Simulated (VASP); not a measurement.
Here is a VASP 6.6.1 calculation.

INCAR

```
SYSTEM = F
PREC     = Accurate       ! precision mode
ENCUT    = 600            ! plane-wave cutoff, eV
EDIFF    = 1E-6           ! SCF threshold, eV
ISMEAR   = 0              ! smearing method
SIGMA    = 0.01           ! smearing width, eV
LREAL    = .FALSE.        ! projectors in reciprocal space
LASPH    = .TRUE.         ! aspherical terms in the spheres
NELM     = 120            ! most SCF steps
ALGO     = Normal         ! electronic algorithm
ISIF     = 2              ! what is computed and relaxed
LWAVE    = .FALSE.        ! write WAVECAR
LCHARG   = .FALSE.        ! write CHGCAR
GGA      = PS             ! functional
NBANDS   = 22             ! bands
GGA_COMPAT= .FALSE.
```

Contents of KPOINTS:

```
regular mesh
0
G
  4 4 1
  0 0 0
```

File POSCAR:

```
F
1.0
    2.5563224200     -1.5840272500      0.0000000000
    2.5563224200      1.5840272500      0.0000000000
   -0.5621106000      0.0000000000      6.5977089000
F
4
Direct
    0.5958328809      0.9153359702      0.5979554994
    0.0846640296      0.4041671190      0.9020444991
    0.4041671191      0.0846640298      0.4020445006
    0.9153359702      0.5958328809      0.0979554994
```

Potentials or basis: VASP PAW PBE potentials, release 64 (F).

The run is started by

```console
$ cat potpaw_PBE.64/F/POTCAR > POTCAR
$ mpirun -np 1 vasp_std > vasp.out
```

Question: Predict the band gap on the k mesh.

Answer: 2.59 eV.

Question: Estimate the largest force.

Answer: 0.149 eV/Å.

Question: Predict the pressure.

Answer: 0.7 GPa.

Forces in eV/Å, atoms in the order of the input:
```
F   -0.020 -0.010  0.147
F    0.020 -0.010 -0.147
F    0.020  0.010 -0.147
F   -0.020  0.010  0.147
```

Caveat: the k points lie up to 0.95 Å⁻¹ apart; this functional lacks dispersion, which holds the molecules together, so the pressure and a relaxed volume are unreliable; the PAW data sets were made with another functional, which shifts forces and pressure a little. A k mesh can miss the band edges.

Time and hardware: the PBEsol single point behind this (4 atoms in its input) took 5.8 s of wall time on one MPI rank of Intel Xeon (Emerald Rapids). The host was shared with other jobs.
